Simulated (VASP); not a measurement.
SnP5, 6 atoms in the cell. The structure is hexagonal, space group P6/mmm (No. 191). Conventional cell: a = 4.842 Å, b = 4.842 Å, c = 8.041 Å, α = 90.00°, β = 90.00°, γ = 120.00°. Within 3.8 Å of Sn (site symmetry 6/mmm) lie 2 P at 2.86 Å. P (site symmetry mmm) has 8 P at 2.42 to 2.68 Å within 3.2 Å. Within 3.1 Å of P (site symmetry 6mm) lie 7 P at 2.31 to 2.68 Å and 1 Sn at 2.86 Å. The cell was generated, and may not be a known phase.

- Program: VASP 6.6.1
- Task: single point
- Functional: PBE
- Potentials or basis: VASP PAW PBE potentials, release 64 (Sn_d, P)
- Cutoff: 500 eV
- k mesh: 6 × 6 × 2
- Occupations: gaussian, width 0.1 eV
- Spin: no spin polarisation
- Dipole correction: no
- Further INCAR settings: ALGO = Normal; EDIFF = 1e-06; NBANDS = 28

Potentials or basis: VASP PAW PBE potentials, release 64 (Sn_d, P).

Command:

```bash
$ cat potpaw_PBE.64/Sn_d/POTCAR potpaw_PBE.64/P/POTCAR > POTCAR
$ mpirun -np 1 vasp_std > vasp.out
```

Hardware: 1 thread of Intel(R) Xeon(R) Platinum 8259CL CPU @ 2.50GHz (Skylake/Cascade Lake) (shared host).

Task: How long does it take, and how much memory?

Result: Wall time 60 s on 1 thread of Intel(R) Xeon(R) Platinum 8259CL CPU @ 2.50GHz (Skylake/Cascade Lake), on a shared host, peak memory 0.27 GiB. Counts: scf iterations 15, k points 14.
